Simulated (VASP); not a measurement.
# FeCuSO (P4/nmm) in VASP: further runs

The runs below take FeCuSO through single point, with r2SCAN+U.

Program: VASP 6.6.1. These are calculated values, not measurements. Logs are shortened: lines on timing, memory, paths and dates and some standing lists are left out, and cuts for length are marked.

### Step 1. The cell of the first run

Symmetry: P4/nmm, No. 129, tetragonal system. The conventional cell has a = 3.785 Å, b = 3.785 Å, c = 8.561 Å, α = 90.00°, β = 90.00°, γ = 90.00°. Within 3.1 Å of Cu (site symmetry -4m2) lie 4 S at 2.32 Å and 4 Cu at 2.68 Å. S (site symmetry 4mm) has 4 Cu at 2.32 Å within 3.1 Å. Within 2.7 Å of Fe (site symmetry -4m2) lie 4 O at 2.00 Å and 4 Fe at 2.68 Å. Within 2.6 Å of O (site symmetry 4mm) lie 4 Fe at 2.00 Å.

### Step 2. Single point, r2SCAN+U, collinear spin, ferromagnetic start

Input file POSCAR:

```
FeCuSO
1.0
    3.7849506100      0.0000000000      0.0000000000
    0.0000000000      3.7849506100      0.0000000000
    0.0000000000      0.0000000000      8.5614218200
Cu S Fe O
2 2 2 2
Direct
    0.7500000000      0.2500000000      0.5000000000
    0.2500000000      0.7500000000      0.5000000000
    0.2500000000      0.2500000000      0.3442000000
    0.7500000000      0.7500000000      0.6558000000
    0.2500000000      0.7500000000      0.0000000000
    0.7500000000      0.2500000000      0.0000000000
    0.2500000000      0.2500000000      0.9256000000
    0.7500000000      0.7500000000      0.0744000000
```

Input file INCAR.step1:

```
PREC = Accurate ; ENCUT = 520
ISMEAR = -1 ; SIGMA = 0.1
LREAL = False ; LASPH = True
NELM = 150 ; ISPIN = 2
MAGMOM = 0.09 0.09 0.12 0.12 3.89 3.89 0.42 0.42 ; LMAXMIX = 4
LDAU = True ; LDAUTYPE = 2
LDAUL = 2 -1 -1 -1 ; LDAUU = 3.31 0 0 0
LDAUJ = 0 0 0 0 ; NBANDS = 45
GGA = PE ; ALGO = Normal
EDIFF = 1E-4 ; LWAVE = True
LCHARG = False
```

Input file INCAR.step2:

```
PREC = Accurate ; ENCUT = 520
EDIFF = 1E-6 ; ISMEAR = -1
SIGMA = 0.1 ; LREAL = False
LASPH = True ; NELM = 150
ALGO = Normal ; ISIF = 2
LWAVE = False ; LCHARG = False
ISPIN = 2 ; MAGMOM = 0.09 0.09 0.12 0.12 3.89 3.89 0.42 0.42
LORBIT = 11 ; LMAXMIX = 4
LDAU = True ; LDAUTYPE = 2
LDAUL = 2 -1 -1 -1 ; LDAUU = 3.31 0 0 0
LDAUJ = 0 0 0 0 ; LDAUPRINT = 1
METAGGA = R2SCAN ; LMIXTAU = True
NBANDS = 45 ; ISTART = 1
```

Input file KPOINTS:

```
Automatic mesh
0
Gamma
  5 5 2
  0 0 0.5
```

Potentials or basis: VASP PAW PBE potentials, release 64 (Cu, S, Fe, O).

Run with:

```bash
$ cat potpaw_PBE.64/Cu/POTCAR potpaw_PBE.64/S/POTCAR potpaw_PBE.64/Fe/POTCAR potpaw_PBE.64/O/POTCAR > POTCAR
$ cp INCAR.step1 INCAR
$ mpirun -np 1 vasp_std > vasp.out
$ cp INCAR.step2 INCAR
$ mpirun -np 1 vasp_std > vasp.out
```

OUTCAR:

```text
PREC = Accurate
   ENCUT = 520
   EDIFF = 1E-6
   ISMEAR = -1
   LREAL = False
   LASPH = True
   NELM = 150
   ISIF = 2
   ISPIN = 2
   LORBIT = 11
   METAGGA = R2SCAN
   ISTART = 1

 ion  position               nearest neighbor table
   1  0.750  0.250  0.500-   3 2.32   4 2.32   4 2.32   3 2.32   2 2.68   2 2.68   2 2.68   2 2.68

   2  0.250  0.750  0.500-   3 2.32   4 2.32   3 2.32   4 2.32   1 2.68   1 2.68   1 2.68   1 2.68

   3  0.250  0.250  0.344-   1 2.32   2 2.32   2 2.32   1 2.32
   4  0.750  0.750  0.656-   1 2.32   2 2.32   1 2.32   2 2.32
   5  0.250  0.750  0.000-   7 2.00   8 2.00   7 2.00   8 2.00   6 2.68   6 2.68   6 2.68   6 2.68

   6  0.750  0.250  0.000-   7 2.00   8 2.00   8 2.00   7 2.00   5 2.68   5 2.68   5 2.68   5 2.68

   7  0.250  0.250  0.926-   5 2.00   6 2.00   5 2.00   6 2.00
   8  0.750  0.750  0.074-   5 2.00   6 2.00   6 2.00   5 2.00

  LATTYP: Found a simple tetragonal cell.
 ALAT       =     3.7849506100
 C/A-ratio  =     2.2619639467

  Lattice vectors:

 A1 = (   3.7849506100,   0.0000000000,   0.0000000000)
 A2 = (   0.0000000000,   3.7849506100,   0.0000000000)
 A3 = (   0.0000000000,   0.0000000000,   8.5614218200)

Analysis of symmetry for initial positions (statically):
=====================================================================
 Subroutine PRICEL returns:
 Original cell was already a primitive cell.

 Routine SETGRP: Setting up the symmetry group for a
 simple tetragonal supercell.

 Subroutine GETGRP returns: Found 16 space group operations
 (whereof  4 operations were pure point group operations)
 out of a pool of 16 trial point group operations.

The static configuration has the point symmetry C_2h.
 The point group associated with its full space group is D_4h.

Analysis of symmetry for dynamics (positions and initial velocities):
=====================================================================
 Subroutine PRICEL returns:
 Original cell was already a primitive cell.

 Routine SETGRP: Setting up the symmetry group for a
 simple tetragonal supercell.

 Subroutine GETGRP returns: Found 16 space group operations
 (whereof  4 operations were pure point group operations)
 out of a pool of 16 trial point group operations.

The dynamic configuration has the point symmetry C_2h.
 The point group associated with its full space group is D_4h.

Analysis of structural, dynamic, and magnetic symmetry:
=====================================================================
 Subroutine PRICEL returns:
 Original cell was already a primitive cell.

 Routine SETGRP: Setting up the symmetry group for a
 simple tetragonal supercell.

 Subroutine GETGRP returns: Found 16 space group operations
 (whereof  4 operations were pure point group operations)
 out of a pool of 16 trial point group operations.

The overall configuration has the point symmetry C_2h.
 The point group associated with its full space group is D_4h.

 Subroutine INISYM returns: Found 16 space group operations
 (whereof  4 operations are pure point group operations),
 and found     1 'primitive' translations

----------------------------------------------------------------------------------------

                                     Primitive cell
[... 152 lines left out ...]
  o =  0.9405  v =  0.0000  0.0000  0.0000  0.0000  0.0000  1.0000  0.0000  0.0000  0.0000  0.0000      0.0000  0.0000  0.0000  0.0000  0.0000  0.0000  0.0000  0.0000  0.0000  0.0000
  o =  0.9430  v =  0.0000  0.0000  0.0000  0.0000  0.0000  0.0000  0.0000  1.0000 -0.0000  0.0000      0.0000  0.0000  0.0000  0.0000  0.0000  0.0000  0.0000  0.0000  0.0000  0.0000
  o =  0.9502  v =  1.0000  0.0000  0.0000  0.0000  0.0000  0.0000  0.0000  0.0000  0.0000  0.0000      0.0000  0.0000  0.0000  0.0000  0.0000  0.0000  0.0000  0.0000  0.0000  0.0000
  o =  0.9550  v =  0.0000  0.0000  1.0000 -0.0000 -0.0000  0.0000  0.0000  0.0000  0.0000  0.0000      0.0000  0.0000  0.0000  0.0000  0.0000  0.0000  0.0000  0.0000  0.0000  0.0000
  o =  0.9568  v =  0.0000 -0.0000 -0.0000 -0.0000 -1.0000  0.0000  0.0000  0.0000  0.0000  0.0000      0.0000  0.0000  0.0000  0.0000  0.0000  0.0000  0.0000  0.0000  0.0000  0.0000

atom =   2  type =  1  l = 2

 onsite density matrix

spin component  1

  0.9502 -0.0000 -0.0000 -0.0000 -0.0000
 -0.0000  0.9268 -0.0000  0.0000 -0.0000
 -0.0000 -0.0000  0.9550  0.0000  0.0000
 -0.0000  0.0000  0.0000  0.9268 -0.0000
 -0.0000 -0.0000  0.0000 -0.0000  0.9568

spin component  2

  0.9405  0.0000 -0.0000  0.0000  0.0000
  0.0000  0.9032  0.0000 -0.0000  0.0000
 -0.0000  0.0000  0.9430  0.0000  0.0000
  0.0000 -0.0000  0.0000  0.9032 -0.0000
  0.0000  0.0000  0.0000 -0.0000  0.9249

 occupancies and eigenvectors

  o =  0.9032  v =  0.0000  0.0000  0.0000  0.0000  0.0000  0.0000  0.9602  0.0000  0.2794  0.0000      0.0000  0.0000  0.0000  0.0000  0.0000  0.0000  0.0000  0.0000  0.0000  0.0000
  o =  0.9032  v =  0.0000  0.0000  0.0000  0.0000  0.0000  0.0000 -0.2794  0.0000  0.9602  0.0000      0.0000  0.0000  0.0000  0.0000  0.0000  0.0000  0.0000  0.0000  0.0000  0.0000
  o =  0.9249  v =  0.0000  0.0000  0.0000  0.0000  0.0000  0.0000  0.0000  0.0000  0.0000 -1.0000      0.0000  0.0000  0.0000  0.0000  0.0000  0.0000  0.0000  0.0000  0.0000  0.0000
  o =  0.9268  v =  0.0000 -0.2220 -0.0000  0.9750  0.0000  0.0000  0.0000  0.0000  0.0000  0.0000      0.0000  0.0000  0.0000  0.0000  0.0000  0.0000  0.0000  0.0000  0.0000  0.0000
  o =  0.9268  v =  0.0000 -0.9750 -0.0000 -0.2220 -0.0000  0.0000  0.0000  0.0000  0.0000  0.0000      0.0000  0.0000  0.0000  0.0000  0.0000  0.0000  0.0000  0.0000  0.0000  0.0000
  o =  0.9405  v =  0.0000  0.0000  0.0000  0.0000  0.0000  1.0000  0.0000  0.0000  0.0000  0.0000      0.0000  0.0000  0.0000  0.0000  0.0000  0.0000  0.0000  0.0000  0.0000  0.0000
  o =  0.9430  v =  0.0000  0.0000  0.0000  0.0000  0.0000  0.0000 -0.0000 -1.0000  0.0000 -0.0000      0.0000  0.0000  0.0000  0.0000  0.0000  0.0000  0.0000  0.0000  0.0000  0.0000
  o =  0.9502  v =  1.0000  0.0000  0.0000  0.0000  0.0000  0.0000  0.0000  0.0000  0.0000  0.0000      0.0000  0.0000  0.0000  0.0000  0.0000  0.0000  0.0000  0.0000  0.0000  0.0000
  o =  0.9550  v =  0.0000  0.0000 -1.0000 -0.0000 -0.0000  0.0000  0.0000  0.0000  0.0000  0.0000      0.0000  0.0000  0.0000  0.0000  0.0000  0.0000  0.0000  0.0000  0.0000  0.0000
  o =  0.9568  v =  0.0000 -0.0000 -0.0000 -0.0000  1.0000  0.0000  0.0000  0.0000  0.0000  0.0000      0.0000  0.0000  0.0000  0.0000  0.0000  0.0000  0.0000  0.0000  0.0000  0.0000

 number of electron      61.9999987 magnetization       9.0498156

 Free energy of the ion-electron system (eV)
  ---------------------------------------------------
  ext. energy  EPLUGINS =         0.00000000
  ---------------------------------------------------
  free energy    TOTEN  =       -81.22079367 eV

  energy without entropy =      -81.07566459  energy(sigma->0) =      -81.14822913

 E-fermi :   3.6908     XC(G=0): -10.8147

 val. band max:        3.5706122869   @ k =   0.2000   0.0000   0.2500
 cond. band min:       3.7014470505   @ k =   0.4000   0.4000   0.2500
 fundamental gap:      0.1308347635
 Fermi energy:         3.6907976277

 spin component 1

 k-point     1 :       0.0000    0.0000    0.2500
  band No.  band energies     occupation
      1     -17.5721      1.00000
      2     -16.9392      1.00000
      3     -10.3008      1.00000
      4      -9.4106      1.00000
      5      -3.2001      1.00000
      6      -3.2001      1.00000
[... 265 lines left out ...]
     42      11.2383      0.00000
     43      11.4557      0.00000
 Fermi energy:         3.6907976277

 spin component 2

 k-point     1 :       0.0000    0.0000    0.2500
  band No.  band energies     occupation
      1     -16.7932      1.00000
      2     -16.0277      1.00000
      3     -10.1088      1.00000
      4      -9.1805      1.00000
      5      -1.9404      1.00000
      6      -1.8832      1.00000
[... 265 lines left out ...]
     42      12.2471      0.00000
     43      12.3298      0.00000
 [bands above 43 left out]

------------------------ aborting loop because EDIFF is reached ----------------------------------------

  FORCE on cell =-STRESS in cart. coord.  units (eV):
  Direction    XX          YY          ZZ          XY          YZ          ZX
  --------------------------------------------------------------------------------------
  -------------------------------------------------------------------------------------
  Total       -0.0830146     -0.0830146     -3.6125835     -0.0000000      0.0000000      0.0000000
  in kB       -1.0844225     -1.0844225    -47.1913228     -0.0000000      0.0000000      0.0000000
  external PRESSURE =     -16.4533893 kB  Pullay stress =       0.0000000 kB

 VOLUME and BASIS-vectors are now :
 -----------------------------------------------------------------------------
  energy-cutoff  :      520.00
  volume of cell :      122.65
      direct lattice vectors                 reciprocal lattice vectors
     3.784950610  0.000000000  0.000000000     0.264204240  0.000000000  0.000000000
     0.000000000  3.784950610  0.000000000     0.000000000  0.264204240  0.000000000
     0.000000000  0.000000000  8.561421820     0.000000000  0.000000000  0.116803029

 POSITION                                       TOTAL-FORCE (eV/Angst)
 -----------------------------------------------------------------------------------
      2.83871      0.94624      4.28071         0.000000     -0.000000      0.000000
      0.94624      2.83871      4.28071         0.000000      0.000000      0.000000
      0.94624      0.94624      2.94684         0.000000     -0.000000     -0.233444
      2.83871      2.83871      5.61458        -0.000000     -0.000000      0.233444
      0.94624      2.83871      0.00000        -0.000000     -0.000000      0.000000
      2.83871      0.94624      0.00000         0.000000     -0.000000      0.000000
      0.94624      0.94624      7.92445         0.000000      0.000000      0.384394
      2.83871      2.83871      0.63697        -0.000000      0.000000     -0.384394
 -----------------------------------------------------------------------------------
    total drift:                                0.000000      0.000000     -0.000000

  FREE ENERGIE OF THE ION-ELECTRON SYSTEM (eV)
  ---------------------------------------------------
  free  energy   TOTEN  =       -81.2207936692 eV

  energy  without entropy=      -81.0756645891  energy(sigma->0) =      -81.14822913

 total charge

# of ion       s       p       d       tot
------------------------------------------
    1        0.379   0.411   9.309  10.099
    2        0.379   0.411   9.309  10.099
    3        1.329   2.346   0.000   3.675
    4        1.329   2.346   0.000   3.675
    5        0.339   0.451   6.011   6.801
    6        0.339   0.451   6.011   6.801
    7        1.566   3.470   0.000   5.036
    8        1.566   3.470   0.000   5.036
--------------------------------------------------
tot          7.225  13.358  30.639  51.222

 magnetization (x)

# of ion       s       p       d       tot
------------------------------------------
    1       -0.003   0.008   0.101   0.106
    2       -0.003   0.008   0.101   0.106
    3        0.006   0.121   0.000   0.126
    4        0.006   0.121   0.000   0.126
    5        0.035   0.026   3.707   3.769
    6        0.035   0.026   3.707   3.769
    7        0.025   0.345   0.000   0.370
    8        0.025   0.345   0.000   0.370
--------------------------------------------------
tot          0.125   0.999   7.617   8.741
```

Run time: 2.6 min. Hardware: 1 thread of Intel Xeon 6975P-C (Granite Rapids), shared host; peak memory 0.31 GiB.

What came out:

```yaml
Free_energy: -81.2208 eV
Pressure: -1.6 GPa
Largest_force: 0.384 eV/Å
Net_moment: 9.05 μB per cell
Site_moments: Cu +0.11; S +0.13; Fe +3.77; O +0.37 μB
Valence_electrons_inside_the_program's_atomic_spheres: Cu 10.10; S 3.67; Fe 6.80; O 5.04
```

Forces on the atoms (eV/Å):
```
Cu   0.000  0.000  0.000
Cu   0.000  0.000  0.000
S    0.000  0.000 -0.233
S    0.000  0.000  0.233
Fe   0.000  0.000  0.000
Fe   0.000  0.000  0.000
O    0.000  0.000  0.384
O    0.000  0.000 -0.384
```

Eigenvalues of the final occupation matrices:
| site | spin | trace | eigenvalues |
| --- | --- | --- | --- |
| site 1 d | 1 | 4.72 | 0.93 0.93 0.95 0.95 0.96 |
| site 1 d | 2 | 4.61 | 0.90 0.90 0.92 0.94 0.94 |
| site 2 d | 1 | 4.72 | 0.93 0.93 0.95 0.95 0.96 |
| site 2 d | 2 | 4.61 | 0.90 0.90 0.92 0.94 0.94 |

Caveat: the k points lie up to 0.37 Å⁻¹ apart; the PAW data sets were made with another functional, which shifts forces and pressure a little; the run started ferromagnetic, and an antiferromagnetic order may lie lower in energy. The state reached can hang on the start; a lower one may exist.

### Step 3. Single point, r2SCAN+U, collinear spin, antiferromagnetic start

POSCAR is that of step 2.

Input file INCAR.step1:

```
SYSTEM = FeCuSO
PREC = Accurate ; ENCUT = 520
ISMEAR = -5 ; SIGMA = 0.1
LREAL = .FALSE. ; LASPH = .TRUE.
NELM = 150 ; ISPIN = 2
MAGMOM = 1 -1 0 0 4 -4 0 0 ; LMAXMIX = 4
LDAU = .TRUE. ; LDAUTYPE = 2
LDAUL = 2 -1 -1 -1 ; LDAUU = 3.31 0 0 0
LDAUJ = 0 0 0 0 ; GGA = PE
ALGO = Normal ; EDIFF = 1E-4
LWAVE = .TRUE. ; LCHARG = .FALSE.
```

Input file INCAR.step2:

```
SYSTEM = FeCuSO
PREC = Accurate ; ENCUT = 520
EDIFF = 1E-6 ; ISMEAR = -1
SIGMA = 0.1 ; LREAL = .FALSE.
LASPH = .TRUE. ; NELM = 150
ALGO = Normal ; ISIF = 2
LWAVE = .FALSE. ; LCHARG = .FALSE.
ISPIN = 2 ; MAGMOM = 1 -1 0 0 4 -4 0 0
LORBIT = 10 ; LMAXMIX = 4
LDAU = .TRUE. ; LDAUTYPE = 2
LDAUL = 2 -1 -1 -1 ; LDAUU = 3.31 0 0 0
LDAUJ = 0 0 0 0 ; LDAUPRINT = 1
METAGGA = R2SCAN ; LMIXTAU = .TRUE.
ISTART = 1
```

KPOINTS is that of step 2.

Potentials or basis: VASP PAW PBE potentials, release 64 (Cu, S, Fe, O).

Run with:

```bash
$ cat potpaw_PBE.64/Cu/POTCAR potpaw_PBE.64/S/POTCAR potpaw_PBE.64/Fe/POTCAR potpaw_PBE.64/O/POTCAR > POTCAR
$ cp INCAR.step1 INCAR
$ mpirun -np 1 vasp_std > vasp.out
$ cp INCAR.step2 INCAR
$ mpirun -np 1 vasp_std > vasp.out
```

Wall time 2.6 min (1 thread of Intel Xeon 6975P-C (Granite Rapids), shared host); peak memory 0.3 GiB.

Results (log left out):

* Free energy: -80.9758 eV
* Pressure: -1.5 GPa
* Largest force: 0.548 eV/Å
* Band gap on the k mesh: zero (filled and empty bands overlap)
* Net moment: 0.00 μB per cell
* Site moments: Cu -0.00, +0.00; S +0.00; Fe +3.65, -3.65; O +0.00 μB
* Valence electrons inside the program's atomic spheres: Cu 10.10; S 3.67; Fe 6.82; O 5.04

Forces on the atoms (eV/Å):
```
Cu   0.000  0.000  0.000
Cu   0.000  0.000  0.000
S    0.000  0.000  0.024
S    0.000  0.000 -0.024
Fe   0.000  0.000  0.000
Fe   0.000  0.000  0.000
O    0.000  0.000  0.548
O    0.000  0.000 -0.548
```

Stress tensor (GPa, compression positive):
```
 0.01  0.00  0.00
 0.00  0.01  0.00
 0.00  0.00 -4.61
```

Levels at points of the mesh, in eV from the Fermi level:
Spin up:
| k point | band 27 | band 28 | band 29 | band 30 | band 31 | band 32 | band 33 | band 34 | band 35 | band 36 |
| --- | --- | --- | --- | --- | --- | --- | --- | --- | --- | --- |
| (0.00, 0.00, 0.25) | -1.47 | -1.47 | -0.55 | 0.27 | 0.33 | 0.64 | 0.64 | 1.61 | 1.78 | 1.78 |
Spin down:
```csv
k point,band 28,band 29,band 30,band 31,band 32,band 33,band 34,band 35
"(0.00, 0.00, 0.25)",-1.47,-0.55,0.27,0.33,0.64,0.64,1.61,1.78
```

Eigenvalues of the final occupation matrices:
| site | spin | trace | eigenvalues |
| --- | --- | --- | --- |
| site 1 d | 1 | 4.66 | 0.92 0.92 0.94 0.95 0.95 |
| site 1 d | 2 | 4.66 | 0.92 0.92 0.94 0.95 0.95 |
| site 2 d | 1 | 4.66 | 0.92 0.92 0.94 0.95 0.95 |
| site 2 d | 2 | 4.66 | 0.92 0.92 0.94 0.95 0.95 |

Caveat: the k points lie up to 0.37 Å⁻¹ apart, too coarse for converged energies and pressures of a metal; the PAW data sets were made with another functional, which shifts forces and pressure a little. The state reached can hang on the start; a lower one may exist.

The gap in the log of VASP goes by the Fermi energy; the results here count the filled bands.